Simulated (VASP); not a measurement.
Set up this calculation in VASP 6.6.1, as the native input.

| Property | Result |
| --- | --- |
| Task | single point |
| Functional | PBE |
| Potentials or basis | VASP PAW PBE potentials, release 64 (B, Ga_d, As) |
| Cutoff | 500 eV |
| k mesh | 6 × 6 × 6 |
| Occupations | gaussian, width 0.01 eV |
| Spin | no spin polarisation |
| Dipole correction | no |
| Further INCAR settings | ALGO = Normal; EDIFF = 1e-06; NBANDS = 21 |

The structure of GaBAs2 lies in POSCAR:

```
GaBAs2
1.0
    1.8475396863      1.0666775352      6.1299097905
   -1.8475396863      1.0666775352      6.1299097905
    0.0000000000     -2.1333550704      6.1299097905
B Ga As
1 1 2
Direct
    0.9981151055     -0.0018848945     -0.0018848945
    0.4993012127      0.4993012127      0.4993012127
    0.3668791379      0.3668791379      0.3668791379
    0.8857045439      0.8857045439      0.8857045439
```

These files were run (other wordings do the same):

INCAR

```
SYSTEM = GaBAs2
PREC = Accurate
ENCUT = 500
EDIFF = 1E-6
ISMEAR = 0
SIGMA = 0.01
LREAL = .False.
LASPH = .True.
NELM = 120
ALGO = Normal
ISIF = 2
LWAVE = .False.
LCHARG = .True.
GGA = PE
LELF = .True.
LVHAR = .True.
NBANDS = 21
GGA_COMPAT = .False.
```

KPOINTS

```
Automatic mesh
0
Gamma
  6 6 6
  0 0 0
```

Potentials or basis: VASP PAW PBE potentials, release 64 (B, Ga_d, As).

The run is started by

```sh
$ cat potpaw_PBE.64/B/POTCAR potpaw_PBE.64/Ga_d/POTCAR potpaw_PBE.64/As/POTCAR > POTCAR
$ mpirun -np 1 vasp_std > vasp.out
```

Results of the run:

```
Pressure               : 2.8 GPa
Largest force          : 0.174 eV/Å
Band gap on the k mesh : 0.35 eV
```

Run time: 2.9 min on 1 thread of Intel Xeon 8259CL, on a shared host, peak memory 0.35 GiB.
